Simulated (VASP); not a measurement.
# DyW2 (Pmn2_1) in VASP: notebook

Runs on DyW2. Level: PBE. Tasks: single point, relaxation of cell and atoms.

Everything below comes from runs of VASP 6.6.1. Logs are shortened: lines on timing, memory, paths and dates and some standing lists are left out, and cuts for length are marked.

**1. The cell of the first run**

The typed cell holds 6 atoms: a = 10.859 Å, b = 3.298 Å, c = 3.294 Å, α = 90.00°, β = 90.00°, γ = 90.00°.

**2. Single point, PBE**

Contents of INCAR:

```
SYSTEM = DyW2
ALGO = Normal
EDIFF = 1E-6
ENCUT = 500
GGA = PE
GGA_COMPAT = .False.
ISIF = 2
ISMEAR = 0
LASPH = .True.
LCHARG = .False.
LMAXMIX = 6
LREAL = .False.
LWAVE = .False.
NBANDS = 46
NELM = 200
PREC = Accurate
SIGMA = 0.1
```

Contents of KPOINTS:

```
k-points
0
Gamma
  2 6 6
  0 0 0
```

Contents of POSCAR:

```
DyW2
1.0
   10.8590633055      0.0000000000      0.0000000000
    0.0000000000      3.2981534831      0.0000000000
    0.0000000000      0.0000000000      3.2939283158
Dy W
2 4
Direct
    0.5000000000      0.7530453601      0.5845940126
    0.0000000000      0.2469546399      0.0845940126
    0.3098619655      0.2515516161      0.0839874514
    0.8098619655      0.7484483839      0.5839874514
    0.6901380345      0.2515516161      0.0839874514
    0.1901380345      0.7484483839      0.5839874514
```

Potentials or basis: VASP PAW PBE potentials, release 64 (Dy_3, W_sv), 4f in core.

Run with:

```sh
$ cat potpaw_PBE.64/Dy_3/POTCAR potpaw_PBE.64/W_sv/POTCAR > POTCAR
$ mpirun -np 1 vasp_std > vasp.out
```

OUTCAR:

```text
SYSTEM = DyW2
   EDIFF = 1E-6
   ENCUT = 500
   GGA = PE
   ISIF = 2
   ISMEAR = 0
   LASPH = .True.
   LREAL = .False.
   NELM = 200
   PREC = Accurate

 ion  position               nearest neighbor table
   1  0.500  0.753  0.585-   3 3.11   5 3.11   3 3.11   5 3.11   3 3.12   5 3.12   3 3.12   5 3.12
                             4 3.36   6 3.36
   2  0.000  0.247  0.085-   4 3.11   6 3.11   4 3.11   6 3.11   4 3.12   6 3.12   4 3.12   6 3.12
                             5 3.36   3 3.36
   3  0.310  0.252  0.084-   6 2.66   6 2.66   6 2.68   6 2.68   1 3.11   1 3.11   1 3.12   1 3.12
                             2 3.36
   4  0.810  0.748  0.584-   5 2.66   5 2.66   5 2.68   5 2.68   2 3.11   2 3.11   2 3.12   2 3.12
                             1 3.36
   5  0.690  0.252  0.084-   4 2.66   4 2.66   4 2.68   4 2.68   1 3.11   1 3.11   1 3.12   1 3.12
                             2 3.36
   6  0.190  0.748  0.584-   3 2.66   3 2.66   3 2.68   3 2.68   2 3.11   2 3.11   2 3.12   2 3.12
                             1 3.36

  LATTYP: Found a simple orthorhombic cell.
 ALAT       =     3.2939283158
 B/A-ratio  =     1.0012827138
 C/A-ratio  =     3.2966908398

  Lattice vectors:

 A1 = (   0.0000000000,   0.0000000000,  -3.2939283158)
 A2 = (   0.0000000000,   3.2981534831,   0.0000000000)
 A3 = (  10.8590633055,   0.0000000000,   0.0000000000)

Analysis of symmetry for initial positions (statically):
=====================================================================
 Subroutine PRICEL returns:
 Original cell was already a primitive cell.

 Routine SETGRP: Setting up the symmetry group for a
 simple orthorhombic supercell.

 Subroutine GETGRP returns: Found  4 space group operations
 (whereof  2 operations were pure point group operations)
 out of a pool of  8 trial point group operations.

The static configuration has the point symmetry C_1h.
 The point group associated with its full space group is C_2v.

Analysis of symmetry for dynamics (positions and initial velocities):
=====================================================================
 Subroutine PRICEL returns:
 Original cell was already a primitive cell.

 Routine SETGRP: Setting up the symmetry group for a
 simple orthorhombic supercell.

 Subroutine GETGRP returns: Found  4 space group operations
 (whereof  2 operations were pure point group operations)
 out of a pool of  8 trial point group operations.

The dynamic configuration has the point symmetry C_1h.
 The point group associated with its full space group is C_2v.

 Subroutine INISYM returns: Found  4 space group operations
 (whereof  2 operations are pure point group operations),
 and found     1 'primitive' translations

----------------------------------------------------------------------------------------

                                     Primitive cell

  volume of cell :     117.9716

  direct lattice vectors                    reciprocal lattice vectors
    10.859063305  0.000000000  0.000000000     0.092088974  0.000000000  0.000000000
     0.000000000  3.298153483  0.000000000     0.000000000  0.303199959  0.000000000
     0.000000000  0.000000000  3.293928316     0.000000000  0.000000000  0.303588878

  length of vectors
    10.859063305  3.298153483  3.293928316     0.092088974  0.303199959  0.303588878

  position of ions in fractional coordinates (direct lattice)
     0.500000000  0.753045360  0.584594013
     0.000000000  0.246954640  0.084594013
     0.309861965  0.251551616  0.083987451
     0.809861965  0.748448384  0.583987451
     0.690138035  0.251551616  0.083987451
     0.190138035  0.748448384  0.583987451

  ion indices of the primitive-cell ions
   primitive index   ion index
                 1           1
                 2           2
                 3           3
                 4           4
                 5           5
                 6           6

----------------------------------------------------------------------------------------

 KPOINTS: k-points

Automatic generation of k-mesh.
 Grid dimensions read from file:
 generate k-points for:    2    6    6

 Generating k-lattice:

  Cartesian coordinates                     Fractional coordinates (reciprocal lattice)
     0.046044487  0.000000000  0.000000000     0.500000000  0.000000000  0.000000000
     0.000000000  0.050533326  0.000000000     0.000000000  0.166666667  0.000000000
     0.000000000  0.000000000  0.050598146     0.000000000  0.000000000  0.166666667

  Length of vectors
     0.046044487  0.050533326  0.050598146

  Shift w.r.t. Gamma in fractional coordinates (k-lattice)
     0.000000000  0.000000000  0.000000000

 Subroutine IBZKPT returns following result:
 ===========================================

 Found     32 irreducible k-points:

 Following reciprocal coordinates:
            Coordinates               Weight
  0.000000  0.000000  0.000000      1.000000
  0.500000  0.000000  0.000000      1.000000
  0.000000  0.166667  0.000000      2.000000
  0.500000  0.166667  0.000000      2.000000
  0.000000  0.333333  0.000000      2.000000
  0.500000  0.333333  0.000000      2.000000
[... 16 lines left out ...]
  0.000000  0.500000  0.333333      2.000000
  0.500000  0.500000  0.333333      2.000000
 [... further k-points ...]
   k-points           NKPTS =     32   k-points in BZ     NKDIM =     32   number of bands    NBANDS=     46
   number of dos      NEDOS =    301   number of ions     NIONS =      6
   total plane-waves  NPLWV =  46080
   dimension x,y,z NGX =    80 NGY =   24 NGZ =   24
   dimension x,y,z NGXF=   160 NGYF=   48 NGZF=   48
   ions per type =               2   4
   NGX,Y,Z   is equivalent  to a cutoff of  12.25, 12.10, 12.11 a.u.
   NGXF,Y,Z  is equivalent  to a cutoff of  24.50, 24.19, 24.23 a.u.
 SYSTEM =  DyW2
   PREC   = accura    normal or accurate (medium, high low for compatibility)
   ISTART =      0    job   : 0-new  1-cont  2-samecut
   ICHARG =      2    charge: 1-file 2-atom 10-const
   ISPIN  =      1    spin polarized calculation?
   LNONCOLLINEAR =      F non collinear calculations
   LSORBIT =      F    spin-orbit coupling
   LASPH  =      T    aspherical Exc in radial PAW
   ENCUT  =  500.0 eV  36.75 Ry    6.06 a.u.  19.80  6.01  6.01*2*pi/ulx,y,z
   NELM   =    200;   NELMIN=  2; NELMDL= -5     # of ELM steps
   EDIFF  = 0.1E-05   stopping-criterion for ELM
   LREAL  =      F    real-space projection
   EDIFFG = 0.1E-04   stopping-criterion for IOM
   NSW    =      0    number of steps for IOM
   IBRION =     -1    ionic relax: 0-MD 1-quasi-New 2-CG
   NFREE  =      0    steps in history (QN), initial steepest desc. (CG)
   ISIF   =      2    stress and relaxation
   ISYM   =      2    0-nonsym 1-usesym 2-fastsym
   POTIM  = 0.5000    time-step for ionic-motion
   TEBEG  =    0.0;   TEEND  =   0.0 temperature during run
   PSTRESS=    0.0 pullay stress
   NELECT =      74.0000    total number of electrons
   NUPDOWN=      -1.0000    fix difference up-down
   EMIN   =  10.00;   EMAX   =-10.00  energy-range for DOS
   EFERMI =   0.00;   METHOD = LEGACY
   ISMEAR =     0;   SIGMA  =   0.10  broadening in eV -4-tet -1-fermi 0-gaus
   EFERMI_NEDOS =   21; number of points for ismear=-14 and -15
   IALGO  =     38    algorithm
   IMIX   =      4    mixing-type and parameters
     AMIX     =   0.40;   BMIX     =  1.00
     AMIX_MAG =   1.60;   BMIX_MAG =  1.00
  volume/ion in A,a.u.               =      19.66       132.69
  Fermi-wavevector in a.u.,A,eV,Ry     =   1.401392  2.648247 26.720473  1.963899
  Thomas-Fermi vector in A             =   2.524258
   LORBIT       =      0    0 simple, 1 ext, 2 COOP (PROOUT), +10 PAW based schemes
   GGA     = PE    functional components
   LHFCALC =     F    Hartree Fock is set to
   AEXX    =    0.0000 exact exchange contribution
   IVDW    =     0    specifies the selected vdW correction
   LEPSILON=     F    determine dielectric tensor
   LRPA    =     F    only Hartree local field effects (RPA)
 non-spin polarized calculation
 Gauss-broadening in eV      SIGMA  =   0.10
  energy-cutoff  :      500.00
  volume of cell :      117.97
 maximum number of plane-waves:      3040
 NGX is ok and might be reduce to    80
   NGX = 39   NGY = 13   NGZ = 13

 number of electron      74.0000017 magnetization

 Free energy of the ion-electron system (eV)
  ---------------------------------------------------
  ext. energy  EPLUGINS =         0.00000000
  ---------------------------------------------------
  free energy    TOTEN  =       -58.76204192 eV

  energy without entropy =      -58.72723532  energy(sigma->0) =      -58.74463862

 E-fermi :   7.5209     XC(G=0): -12.2241

 val. band max:        7.5140666134   @ k =   0.0000   0.0000   0.0000
 cond. band min:       7.5271153724   @ k =   0.0000   0.0000   0.0000
 fundamental gap:      0.0130487590
 Fermi energy:         7.5208818055

 k-point     1 :       0.0000    0.0000    0.0000
  band No.  band energies     occupation
      1     -66.0694      2.00000
      2     -66.0693      2.00000
      3     -65.9083      2.00000
      4     -65.9083      2.00000
      5     -30.4918      2.00000
      6     -30.4908      2.00000
[... 38 lines left out ...]
     45       9.2978      0.00000
     46      10.5406      0.00000

 k-point     2 :       0.5000    0.0000    0.0000
  band No.  band energies     occupation
      1     -66.0694      2.00000
      2     -66.0694      2.00000
      3     -65.9083      2.00000
      4     -65.9083      2.00000
      5     -30.4913      2.00000
      6     -30.4913      2.00000
[... 38 lines left out ...]
     45       9.7783      0.00000
     46       9.7783      0.00000

 k-point     3 :       0.0000    0.1667    0.0000
  band No.  band energies     occupation
      1     -66.0575      2.00000
      2     -66.0575      2.00000
      3     -65.9180      2.00000
      4     -65.9179      2.00000
      5     -30.5545      2.00000
      6     -30.5535      2.00000
[... 38 lines left out ...]
     45       9.7283      0.00000
     46      10.0888      0.00000

 k-point     4 :       0.5000    0.1667    0.0000
  band No.  band energies     occupation
      1     -66.0575      2.00000
      2     -66.0575      2.00000
      3     -65.9179      2.00000
      4     -65.9179      2.00000
      5     -30.5540      2.00000
      6     -30.5540      2.00000
[... 920 lines left out ...]
     45      10.8441      0.00000
     46      10.8441      0.00000

 k-point    23 :       0.0000    0.5000    0.3333
  band No.  band energies     occupation
      1     -65.9817      2.00000
      2     -65.9816      2.00000
      3     -65.9793      2.00000
      4     -65.9793      2.00000
      5     -30.7062      2.00000
      6     -30.7053      2.00000
[... 38 lines left out ...]
     45      10.7093      0.00000
     46      10.7503      0.00000

 k-point    24 :       0.5000    0.5000    0.3333
  band No.  band energies     occupation
      1     -65.9817      2.00000
      2     -65.9817      2.00000
      3     -65.9793      2.00000
      4     -65.9793      2.00000
      5     -30.7058      2.00000
      6     -30.7058      2.00000
[... 38 lines left out ...]
     45      10.7939      0.00000
     46      10.7946      0.00000

 [... further k-points ...]

------------------------ aborting loop because EDIFF is reached ----------------------------------------

  FORCE on cell =-STRESS in cart. coord.  units (eV):
  Direction    XX          YY          ZZ          XY          YZ          ZX
  --------------------------------------------------------------------------------------
  -------------------------------------------------------------------------------------
  Total        0.2730295      0.2574347      0.3428674      0.0000000      0.0000000      0.0000000
  in kB        3.7080255      3.4962327      4.6564974      0.0000000      0.0000000      0.0000000
  external PRESSURE =       3.9535852 kB  Pullay stress =       0.0000000 kB

 VOLUME and BASIS-vectors are now :
 -----------------------------------------------------------------------------
  energy-cutoff  :      500.00
  volume of cell :      117.97
      direct lattice vectors                 reciprocal lattice vectors
    10.859063305  0.000000000  0.000000000     0.092088974  0.000000000  0.000000000
     0.000000000  3.298153483  0.000000000     0.000000000  0.303199959  0.000000000
     0.000000000  0.000000000  3.293928316     0.000000000  0.000000000  0.303588878

 POSITION                                       TOTAL-FORCE (eV/Angst)
 -----------------------------------------------------------------------------------
      5.42953      2.48366      1.92561         0.000000     -0.007297     -0.008666
      0.00000      0.81449      0.27865         0.000000      0.007297     -0.008666
      3.36481      0.82966      0.27665         0.022967     -0.034238      0.004333
      8.79434      2.46850      1.92361         0.022967      0.034238      0.004333
      7.49425      0.82966      0.27665        -0.022967     -0.034238      0.004333
      2.06472      2.46850      1.92361        -0.022967      0.034238      0.004333
 -----------------------------------------------------------------------------------
    total drift:                                0.000000     -0.000000     -0.000107

  FREE ENERGIE OF THE ION-ELECTRON SYSTEM (eV)
  ---------------------------------------------------
  free  energy   TOTEN  =       -58.7620419212 eV

  energy  without entropy=      -58.7272353163  energy(sigma->0) =      -58.74463862
```

It took 93 s on 1 thread of Intel Xeon Platinum 8488C (Sapphire Rapids), shared host; peak memory 0.28 GiB.

What came out:

| Property | Result |
| --- | --- |
| Free energy | -58.7620 eV |
| Pressure | 0.4 GPa |
| Largest force | 0.041 eV/Å |
| Band gap on the k mesh | zero (bands 37 and 38 overlap by 1.93 eV) |

Forces in eV/Å, atoms in the order of the input:
```
Dy   0.000 -0.007 -0.009
Dy   0.000  0.007 -0.009
W    0.023 -0.034  0.004
W    0.023  0.034  0.004
W   -0.023 -0.034  0.004
W   -0.023  0.034  0.004
```

Caveat: spin-orbit coupling is left out, which moves the levels of the heavy elements; the 4f electrons are frozen in the core, so they carry no moment and show no levels.

**3. Single point, PBE**

This run uses another cell than the first one, of 19.74 Å³/atom.

Contents of INCAR:

```
ALGO = Normal ; EDIFF = 1E-6
ENCUT = 500 ; GGA = PE
GGA_COMPAT = F ; ISIF = 2
ISMEAR = 0 ; LASPH = T
LCHARG = F ; LMAXMIX = 6
LREAL = F ; LWAVE = F
NBANDS = 46 ; NELM = 200
PREC = Accurate ; SIGMA = 0.1
```

Contents of KPOINTS:

```
k-points
0
Gamma
  2 6 6
```

Contents of POSCAR:

```
DyW2
1.0
   10.8593308424      0.0000000000      0.0000000000
    0.0000000000      3.3011313377      0.0000000000
    0.0000000000      0.0000000000      3.3046191371
Dy W
2 4
Direct
    0.5000000000      0.7587820939      0.5732115453
    0.0000000000      0.2412179061      0.0732115453
    0.3099657186      0.2531784463      0.0896786850
    0.8099657186      0.7468215537      0.5896786850
    0.6900342814      0.2531784463      0.0896786850
    0.1900342814      0.7468215537      0.5896786850
```

Potentials or basis: VASP PAW PBE potentials, release 64 (Dy_3, W_sv), 4f in core.

Run with:

```sh
$ cat potpaw_PBE.64/Dy_3/POTCAR potpaw_PBE.64/W_sv/POTCAR > POTCAR
$ mpirun -np 1 vasp_std > vasp.out
```

It took 1.9 min on 1 thread of Intel Xeon Platinum 8488C (Sapphire Rapids), shared host; peak memory 0.28 GiB.

It converged, with:

```yaml
Free_energy: -58.7474 eV
Pressure: -0.3 GPa
Largest_force: 0.240 eV/Å
Band_gap_on_the_k_mesh: zero (bands 37 and 38 overlap by 1.92 eV)
```

Forces on the atoms (eV/Å):
```
Dy   0.000 -0.051  0.235
Dy   0.000  0.051  0.235
W   -0.061 -0.038 -0.118
W   -0.061  0.038 -0.118
W    0.061 -0.038 -0.118
W    0.061  0.038 -0.118
```

Stress tensor (GPa, compression positive):
```
-0.08  0.00  0.00
 0.00 -0.33  0.00
 0.00  0.00 -0.54
```

Levels at points of the mesh, in eV from the Fermi level:
| k point | band 32 | band 33 | band 34 | band 35 | band 36 | band 37 | band 38 | band 39 | band 40 | band 41 |
| --- | --- | --- | --- | --- | --- | --- | --- | --- | --- | --- |
| (0.00, 0.00, 0.00) | -0.63 | -0.57 | -0.09 | -0.08 | -0.02 | 0.00 | 0.53 | 0.55 | 0.75 | 0.92 |
| (0.50, 0.00, 0.00) | -0.60 | -0.51 | -0.51 | -0.06 | -0.06 | -0.05 | -0.05 | 0.92 | 0.92 | 0.93 |
| (0.00, 0.50, 0.00) | -1.80 | -1.35 | -1.30 | -0.80 | -0.78 | 1.11 | 1.19 | 1.20 | 1.30 | 1.65 |
| (0.50, 0.50, 0.00) | -1.73 | -1.68 | -1.68 | -0.22 | -0.22 | 0.72 | 0.72 | 0.98 | 0.98 | 1.74 |
| (0.00, 0.00, 0.50) | -1.81 | -1.33 | -1.33 | -0.80 | -0.80 | 1.16 | 1.16 | 1.25 | 1.25 | 1.71 |
| (0.50, 0.00, 0.50) | -1.73 | -1.66 | -1.66 | -0.23 | -0.23 | 0.72 | 0.72 | 0.99 | 0.99 | 1.75 |
| (0.00, 0.50, 0.50) | -2.01 | -1.72 | -1.72 | -0.59 | -0.59 | -0.20 | -0.20 | 1.96 | 1.96 | 2.00 |
| (0.50, 0.50, 0.50) | -1.65 | -1.43 | -1.43 | -1.43 | -1.43 | 1.07 | 1.07 | 1.07 | 1.07 | 1.98 |

Caveat: spin-orbit coupling is left out, which moves the levels of the heavy elements; the 4f electrons are frozen in the core, so they carry no moment and show no levels.

(Continued in part 2 of 2.)
